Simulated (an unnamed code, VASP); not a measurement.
# TiSi2 in VASP and in the unnamed code

File INCAR:

```
PREC = Accurate
ENCUT = 520
EDIFF = 1E-6
ISMEAR = -1
SIGMA = 0.05
LREAL = False
LASPH = True
NELM = 150
ALGO = Normal
ISIF = 2
LWAVE = False
LCHARG = False
LMAXMIX = 4
LDAU = True
LDAUTYPE = 2
LDAUL = 2 -1
LDAUU = 3 0
LDAUJ = 0 0
LDAUPRINT = 1
GGA = PE
NBANDS = 29
```

Contents of KPOINTS:

```
regular mesh
0
Gamma
  7 7 7
```

The input POSCAR:

```
TiSi2
1.0
    0.0000000000      4.1175163063      4.2628978354
    2.3895119538      0.0000000000      4.2628978354
    2.3895119538      4.1175163063      0.0000000000
Ti Si
2 4
Direct
    0.7500000000      0.7500000000      0.7500000000
    0.5000000000      0.5000000000      0.5000000000
    0.4125656100      0.0874343900      0.4125656100
    0.0874343900      0.4125656100      0.0874343900
    0.1625656100      0.8374343900      0.1625656100
    0.8374343900      0.1625656100      0.8374343900
```

Contents of input.yaml:

```yaml
crystal:
  lattice:
    - [0.0, 4.1175163063, 4.2628978354]
    - [2.3895119538, 0.0, 4.2628978354]
    - [2.3895119538, 4.1175163063, 0.0]
  atoms:
    - { symbol: Ti, position: [0.75, 0.75, 0.75] }
    - { symbol: Ti, position: [0.5, 0.5, 0.5] }
    - { symbol: Si, position: [0.41256561, 0.08743439, 0.41256561] }
    - { symbol: Si, position: [0.08743439, 0.41256561, 0.08743439] }
    - { symbol: Si, position: [0.16256561, 0.83743439, 0.16256561] }
    - { symbol: Si, position: [0.83743439, 0.16256561, 0.83743439] }
hamiltonian:
  xc: pbe
  pseudopotentials: { kind: paw }
  hubbard: { sites: [{ species: Ti, l: d, u_eff: 3.0 }] }
kpoints:
  mp_grid: { grid: [7, 7, 7] }
  band_path:
    path:
      - [[0.0, 0.0, 0.0], [0.5, 0.0, 0.5], [1.0, 0.5, 0.5], [0.5, 0.5, 0.0], [0.0, 0.0, 0.0], [0.0, 0.4127457158, 0.4127457158], [0.5, 0.2443551471, 0.7443551471], [0.5, 0.0, 0.5]]
      - [[1.0, 0.5, 0.5], [1.0, 0.5872542842, 0.5872542842]]
      - [[0.0, 0.4127457158, 0.4127457158], [0.5, 0.7556448529, 0.2556448529], [0.5, 0.5, 0.0]]
      - [[0.5, 0.5, 0.5], [0.0, 0.0, 0.0]]
    npoints: 14
scf:
  occupations: { method: fermi_dirac, width: 0.05 }
  n_extra_bands: 15
output:
  forces: true
  stress: true
  eigenvalues: true
  fatbands: false
  write_density: true
  write_potential: true
  elf: true
  volumetric_format: npy
```

Alike in both runs: functional PBE; k mesh 7 × 7 × 7; occupations fermi-dirac, width 0.05 eV; no spin polarisation; Hubbard terms Ti d U = 3.0 eV.

|  | VASP | unnamed code |
| --- | --- | --- |
| version | VASP 6.6.1 | unnamed code |
| potentials or method | VASP PAW PBE potentials, release 64 (Ti_sv, Si) | unnamed-code PAW |
| plane-wave cutoff (eV) | 520 | 420 |
| valence electrons in the cell | 40 | 40 |
| task | single point | band structure |

|  | VASP | unnamed code | unnamed code less VASP |
| --- | --- | --- | --- |
| gap on the k mesh at the Fermi level (eV) | none | none | - |
| pressure (GPa) | 5.7 | 4.5 | -1.27 |
| traceless stress, the component that is largest in VASP (GPa) | -1.46 | -0.73 | +0.728 |
| rms of the force components (eV/Å) | 0.038 | 0.032 | -0.0061 |

The programs project onto different local orbitals, so the same U acts differently, and such runs can settle in different states. Atom by atom the forces differ by 0.006 eV/Å (rms over components). A gap of «none» marks a metal or a gap that the smearing closes.

Time and hardware:

|  | VASP | unnamed code |
| --- | --- | --- |
| wall time | not given | 13 s |
| run on | 1 core | 2 threads |
| processor | Intel Xeon 8259CL | Arm Neoverse V2 |
| launch command | `mpirun -np 1 vasp_std > vasp.out` | `dft run input.yaml --threads 2 --pin off --max-ram 5632MiB --backend cpu --events-out ev --progress --plain --runs-dir out` |

Each time is that of a single run on a host shared with other jobs, which can slow it. A time includes anything else that the run computed. The unnamed code was a development build.
